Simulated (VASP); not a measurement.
Input of a VASP 6.6.1 run:

Contents of INCAR:

```
SYSTEM = GeSb4Te7
ALGO = Normal
EDIFF = 1E-6
EDIFFG = -0.03
ENCUT = 600
GGA = PE
IBRION = 2
ISIF = 3
ISMEAR = 0
LASPH = .TRUE.
LCHARG = .FALSE.
LREAL = .FALSE.
LWAVE = .FALSE.
NELM = 60
NSW = 80
PREC = Accurate
SIGMA = 0.05
```

Contents of KPOINTS:

```
k-points
0
G
  6 6 1
  0 0 0
```

POSCAR

```
GeSb4Te7
1.0
    4.2893002584      0.0000000000      0.0000000000
   -2.1446501292      3.7146429882      0.0000000000
    0.0000000000      0.0000000000     24.6377784500
Ge Sb Te
1 4 7
Direct
    0.0000000000      0.0000000000      0.5000000000
    0.6666666700      0.3333333300      0.9188986200
    0.3333333300      0.6666666700      0.3497515000
    0.3333333300      0.6666666700      0.0811013800
    0.6666666700      0.3333333300      0.6502485000
    0.3333333300      0.6666666700      0.8497318700
    0.6666666700      0.3333333300      0.1502681300
    0.0000000000      0.0000000000      0.7189782900
    0.6666666700      0.3333333300      0.4313943000
    0.3333333300      0.6666666700      0.5686057000
    0.0000000000      0.0000000000      0.0000000000
    0.0000000000      0.0000000000      0.2810217100
```

Potentials or basis: VASP PAW PBE potentials, release 64 (Ge_d, Sb, Te).

Launch:

```console
$ cat potpaw_PBE.64/Ge_d/POTCAR potpaw_PBE.64/Sb/POTCAR potpaw_PBE.64/Te/POTCAR > POTCAR
$ mpirun -np 1 vasp_std > vasp.out
```

(1) What does it give for the relaxed volume?

(2) What does it give for the band gap on the k mesh?

(3) What does it give for the space group after relaxing (to 0.1 Å)?

## Answers

(1) 33.16 Å³/atom.

(2) 0.60 eV.

(3) P-3m1 (No. 164).

Caveat: spin-orbit coupling is left out, which moves the levels of the heavy elements; this functional lacks dispersion, which binds layers or chains, so the pressure and a relaxed spacing across them are unreliable.

Time and hardware: the PBE cell relaxation behind this (12 atoms in its input) took 9.4 min of wall time on one MPI rank of Intel Xeon Platinum 8488C (Sapphire Rapids). The host was shared with other jobs.
